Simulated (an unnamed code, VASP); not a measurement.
Two plane-wave programs on Ru

INCAR

```
SYSTEM = Ru
PREC = Accurate
ENCUT = 520
EDIFF = 1E-6
ISMEAR = 0
SIGMA = 0.15
LREAL = .False.
LASPH = .True.
NELM = 100
ALGO = Fast
ISIF = 2
LWAVE = .False.
LCHARG = .False.
GGA = PE
NBANDS = 21
```

The input KPOINTS:

```
Automatic mesh
0
Gamma
  18 18 10
  0 0 0
```

Contents of POSCAR:

```
Ru
1.0
    2.7197977385      0.0000000000      0.0000000000
   -1.3598988693      2.3554139347      0.0000000000
    0.0000000000      0.0000000000      4.4685000000
Ru
2
Direct
    0.3333333333      0.6666666667      0.2500000000
    0.6666666667      0.3333333333      0.7500000000
```

Input for the unnamed code:

```yaml
crystal:
  lattice:
    - [2.7197977385, 0.0, 0.0]
    - [-1.3598988693, 2.3554139347, 0.0]
    - [0.0, 0.0, 4.4685]
  atoms:
    - { symbol: Ru, position: [0.3333333333, 0.6666666667, 0.25] }
    - { symbol: Ru, position: [0.6666666667, 0.3333333333, 0.75] }
basis:
  ecutwfc: 420
kpoints:
  mp_grid: { grid: [18, 18, 10] }
hamiltonian:
  xc: pbe
  pseudopotentials: { kind: paw, paw: { folder: soft_1 } }
scf:
  occupations: { method: gaussian, width: 0.15 }
output:
  forces: true
  stress: true
  eigenvalues: true
```

Alike in both runs: task single point; functional PBE; k mesh 18 × 18 × 10; occupations gaussian, width 0.15 eV; no spin polarisation.

|  | VASP | unnamed code |
| --- | --- | --- |
| version | VASP 6.6.1 | unnamed code |
| potentials or method | VASP PAW PBE potentials, release 64 (Ru_pv) | scalar-relativistic, plane waves, PAW |
| plane-wave cutoff (eV) | 520 | 420 |
| valence electrons in the cell | 28 | 32 |

|  | VASP | unnamed code | unnamed code less VASP |
| --- | --- | --- | --- |
| gap on the k mesh at the Fermi level (eV) | none | none | - |
| pressure (GPa) | -11.1 | -11.0 | +0.08 |
| traceless stress, the component that is largest in VASP (GPa) | -10.69 | -10.71 | -0.026 |

A gap of «none» marks a metal or a gap that the smearing closes. The functional is the same, so the differences come from potentials, cutoffs and numerics. VASP's potentials hold 28 valence electrons a cell and the unnamed code's 32, so a difference there can come from the potentials and not from the codes.

Cost of the runs:

- unnamed code: 9.4 s of wall time on 1 thread of an Arm Neoverse N1, started by `dft run input.yaml --threads 1 --pin off --max-ram 2048MiB --backend cpu --events-out ev --progress --plain --runs-dir out`.

Each time is that of a single run on a shared host, so it is rough. A time includes anything else that the run computed. The unnamed code was a development build.
